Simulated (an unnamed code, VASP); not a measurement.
## HgTe: VASP beside the unnamed code

```
Hg Te
1.0
     2.99252   -3.46693    0.00000
     2.99252    3.46693    0.00000
     0.00000    0.00000    5.79816
Hg Te
2 2
Direct
  0.34305 0.65695 0.75000
  0.65695 0.34305 0.25000
  0.78481 0.21519 0.75000
  0.21519 0.78481 0.25000
```

Alike in both runs: task relaxation of cell and atoms; functional BLYP; dispersion D3(BJ); k mesh 4 × 4 × 4; no spin polarisation.

|  | VASP | unnamed code |
| --- | --- | --- |
| version | VASP 6.6.1 | unnamed code |
| potentials or method | VASP PAW PBE potentials, release 64 (Hg, Te), cutoff 600 eV | plane waves, PAW |
| occupations | gaussian, width 0.1 eV | gaussian |
| valence electrons in the cell | 36 | 72 |

VASP gave:

```
relaxed volume (Å³/atom)                                                      : 28.77
relaxed length of the cell vector where the two differ most in proportion (Å) : 5.708
```

Estimate the unnamed code's values.

relaxed volume (Å³/atom): 28.08; relaxed length of the cell vector where the two differ most in proportion (Å): 5.500.

VASP's potentials were made for PBE, not for BLYP. VASP's potentials hold 36 valence electrons a cell and the unnamed code's 72, so a difference there can come from the potentials and not from the codes.

Neither program's run includes spin-orbit coupling.
